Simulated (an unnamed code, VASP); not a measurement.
# Two plane-wave programs on TiO2

INCAR

```
SYSTEM = TiO2
  ALGO = Normal
  EDIFF = 1E-6
  EDIFFG = -0.005
  ENCUT = 600
  GGA = PS
  IBRION = 2
  ISIF = 3
  ISMEAR = 0
  LASPH = .True.
  LCHARG = .False.
  LREAL = .False.
  LWAVE = .False.
  NELM = 100
  NSW = 100
  PREC = Accurate
  SIGMA = 0.02
```

Contents of KPOINTS:

```
k-points
0
Gamma
  6 6 10
  0 0 0
```

The input POSCAR:

```
TiO2
1.0
    4.5940000000      0.0000000000      0.0000000000
    0.0000000000      4.5940000000      0.0000000000
    0.0000000000      0.0000000000      2.9590000000
Ti O
2 4
Direct
    0.0000000000      0.0000000000      0.0000000000
    0.5000000000      0.5000000000      0.5000000000
    0.3060000000      0.3060000000      0.0000000000
    0.1940000000      0.8060000000      0.5000000000
    0.6940000000      0.6940000000      0.0000000000
    0.8060000000      0.1940000000      0.5000000000
```

Input for the unnamed code:

```yaml
crystal:
  lattice:
    - [4.594, 0.0, 0.0]
    - [0.0, 4.594, 0.0]
    - [0.0, 0.0, 2.959]
  atoms:
    - { symbol: Ti, position: [0.0, 0.0, 0.0] }
    - { symbol: Ti, position: [0.5, 0.5, 0.5] }
    - { symbol: O, position: [0.306, 0.306, 0.0] }
    - { symbol: O, position: [0.194, 0.806, 0.5] }
    - { symbol: O, position: [0.694, 0.694, 0.0] }
    - { symbol: O, position: [0.806, 0.194, 0.5] }
basis:
  ecutwfc: 420
kpoints:
  mp_grid: { grid: [6, 6, 10] }
hamiltonian:
  xc: pbesol
scf:
  occupations: { method: gaussian, width: 0.02 }
output:
  forces: true
  stress: true
  eigenvalues: true
relax:
  adjacent_minimum: "off"
  f_tol: 0.005
  max_steps: 80
  cell: { stress_tol: 0.05 }
```

Alike in both runs: task relaxation of cell and atoms; functional PBEsol; k mesh 6 × 6 × 10; occupations gaussian, width 0.02 eV; no spin polarisation.

|  | VASP | unnamed code |
| --- | --- | --- |
| version | VASP 6.6.1 | unnamed code |
| potentials or method | VASP PAW PBE potentials, release 64 (Ti_sv, O) | scalar-relativistic, plane waves, PAW |
| plane-wave cutoff (eV) | 600 | 420 |
| valence electrons in the cell | 48 | 48 |

```tsv
	VASP	unnamed code	unnamed code less VASP
gap on the k mesh at the Fermi level, each at its own relaxed structure (eV)	1.83	1.87	+0.037
relaxed volume (Å³/atom)	10.34	10.33	-0.015
relaxed length of the cell vector where the two differ most in proportion (Å)	2.942	2.939	-0.0029
```

VASP's potentials were made for PBE, not for PBEsol.

How long it took:

- unnamed code: 14 s of wall time on 2 threads of an Intel Xeon 6975P-C (Granite Rapids), started by `dft run input.yaml --threads 2 --pin off --max-ram 5120MiB --backend cpu --events-out ev --progress --plain --runs-dir out`.

Each time is that of a single run on a shared host, so it is rough. The unnamed code's time covers its whole relaxation, of 8 steps. The unnamed code was a development build. These times show the scale of the cost.
